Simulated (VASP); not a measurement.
Write the native input for VASP 6.6.1 that does the following.

| Quantity | Value |
| --- | --- |
| Task | single point |
| Functional | PBE |
| Potentials or basis | VASP PAW PBE potentials, release 64 (Co, O) |
| Cutoff | 600 eV |
| k mesh | 18 × 18 × 18 |
| Occupations | gaussian, width 0.1 eV |
| Spin | no spin polarisation |
| Dipole correction | no |
| Further INCAR settings | ALGO = Normal; EDIFF = 1e-06; NBANDS = 14 |

The structure of CoO lies in POSCAR:

```
CoO
1.0
    1.4503542437      0.8373624130      2.3685089031
   -1.4503542437      0.8373624130      2.3685089031
    0.0000000000     -1.6747248261      2.3685089031
Co O
1 1
Direct
    0.0000000000      0.0000000000      0.0000000000
    0.5000000000      0.5000000000      0.5000000000
```

The input as run:

INCAR

```
PREC     = Accurate       # precision mode
ENCUT    = 600            # plane-wave cutoff, eV
EDIFF    = 1E-6           # SCF threshold, eV
ISMEAR   = 0              # smearing method
SIGMA    = 0.1            # smearing width, eV
LREAL    = False          # projectors in reciprocal space
LASPH    = True           # aspherical terms in the spheres
NELM     = 120            # most SCF steps
ALGO     = Normal         # electronic algorithm
ISIF     = 2              # what is computed and relaxed
LWAVE    = False          # write WAVECAR
LCHARG   = False          # write CHGCAR
GGA      = PE             # functional
NBANDS   = 14             # bands
GGA_COMPAT= False
```

KPOINTS

```
regular mesh
0
Gamma
  18 18 18
```

Potentials or basis: VASP PAW PBE potentials, release 64 (Co, O).

The run is started by

```sh
$ cat potpaw_PBE.64/Co/POTCAR potpaw_PBE.64/O/POTCAR > POTCAR
$ mpirun -np 1 vasp_std > vasp.out
```

Results of the run:

- Pressure: -0.2 GPa
- Band gap on the k mesh: zero (an odd number of electrons rules out a gap without spin polarisation)

Caveat: an odd number of electrons without spin polarisation forces a metal; a magnetic or distorted state may lie lower; the run has no spin polarisation; semilocal functionals often make such compounds metallic where correlation or magnetic order opens a gap, which also shifts bond lengths.

Wall time 3.5 min on 1 thread of Oxide Virtual Turin-like Processor (shared host), peak memory 0.26 GiB.
